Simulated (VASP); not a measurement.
Set up this calculation in VASP 6.6.1, as the native input.

- Task: single point
- Functional: PBE
- Potentials or basis: VASP PAW PBE potentials, release 64 (Cr_pv, Cu, O)
- Cutoff: 600 eV
- k mesh: 14 × 14 × 14
- Occupations: gaussian, width 0.05 eV
- Spin: no spin polarisation
- Dipole correction: no
- Further INCAR settings: ALGO = Normal; EDIFF = 1e-06; NBANDS = 26

The structure of CrCuO2 lies in POSCAR:

```
CrCuO2
1.0
    1.3875270669      0.8010891256      6.1553741156
   -1.3875270669      0.8010891256      6.1553741156
    0.0000000000     -1.6021782511      6.1553741156
Cr Cu O
1 1 2
Direct
    0.5000000000      0.5000000000      0.5000000000
    0.0000000000      0.0000000000      0.0000000000
    0.1035461417      0.1035461417      0.1035461417
    0.8964538583      0.8964538583      0.8964538583
```

These files were run (other wordings do the same):

INCAR

```
SYSTEM = CrCuO2
PREC = Accurate ; ENCUT = 600
EDIFF = 1E-6 ; ISMEAR = 0
SIGMA = 0.05 ; LREAL = .False.
LASPH = .True. ; NELM = 120
ALGO = Normal ; ISIF = 2
LWAVE = .False. ; LCHARG = .False.
GGA = PE ; NBANDS = 26
GGA_COMPAT = .False.
```

KPOINTS

```
regular mesh
0
Gamma
  14 14 14
  0 0 0
```

Potentials or basis: VASP PAW PBE potentials, release 64 (Cr_pv, Cu, O).

Command:

```console
$ cat potpaw_PBE.64/Cr_pv/POTCAR potpaw_PBE.64/Cu/POTCAR potpaw_PBE.64/O/POTCAR > POTCAR
$ mpirun -np 1 vasp_std > vasp.out
```

Results of the run:

```yaml
Pressure: -5.5 GPa
Band_gap_on_the_k_mesh: zero (an odd number of electrons rules out a gap without spin polarisation)
```

Caveat: the cell stands under tension; an odd number of electrons without spin polarisation forces a metal; a magnetic or distorted state may lie lower; the run has no spin polarisation; semilocal functionals often make such compounds metallic where correlation or magnetic order opens a gap, which also shifts bond lengths.

Wall time 38 min on 1 thread of Oxide Virtual Turin-like Processor, on a shared host, peak memory 0.64 GiB.
